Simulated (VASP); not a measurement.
BaTiO3:

```xyz
5
Lattice="3.9806 0.0000 0.0000 0.0000 2.8355 2.8452 0.0000 -2.8355 2.8452" Properties=species:S:1:pos:R:3 pbc="T T T"
Ba    0.0000    0.0000    0.0000
Ti    1.9903    0.0000    2.9266
O     0.0000    0.0000    2.7826
O     1.9903   -1.3832    4.2583
O     1.9903    1.3832    4.2583
```

Base run:

```yaml
Program: VASP 6.6.1
Functional: r2SCAN
Potentials_or_basis: VASP PAW PBE potentials, release 64 (Ba_sv, Ti_sv, O)
Cutoff: 660 eV
k_mesh: 5 × 5 × 5
Occupations: fermi-dirac, width 0.1 eV
Spin: collinear spin
Starting_moments: "[0.0, 2.0, 0.0, 0.0, 0.0] μB"
Fixed_moment: 2 μB
Hubbard_terms: Ti d U = 3.0 eV
```

Its results: pressure 14.9 GPa; net moment 2.00 μB per cell; largest force 2.688 eV/Å.

Question: The run is repeated on the same cell with these changes: fixed moment from 2 μB to none; moments at the start from [0.0, 2.0, 0.0, 0.0, 0.0] to [0.0, 0.1, 0.0, 0.0, 0.0]. What comes out?

Answer: Pressure 3.8 GPa; net moment 0.00 μB per cell; largest force 0.420 eV/Å.

Caveats: the cell stands under pressure; the PAW data sets were made with another functional, which shifts forces and pressure a little; the total moment is fixed, so each spin has its own Fermi level and the state may be an excited one (at least some runs).

Of two timed runs behind this (r2SCAN+U single point; inputs of 5 atoms), the shorter took 10 min of wall time and the longer 25 min, on one MPI rank of virtual AMD Turin. Launch command: `mpirun -np 1 vasp_std > vasp.out`. The hosts were shared with other jobs.
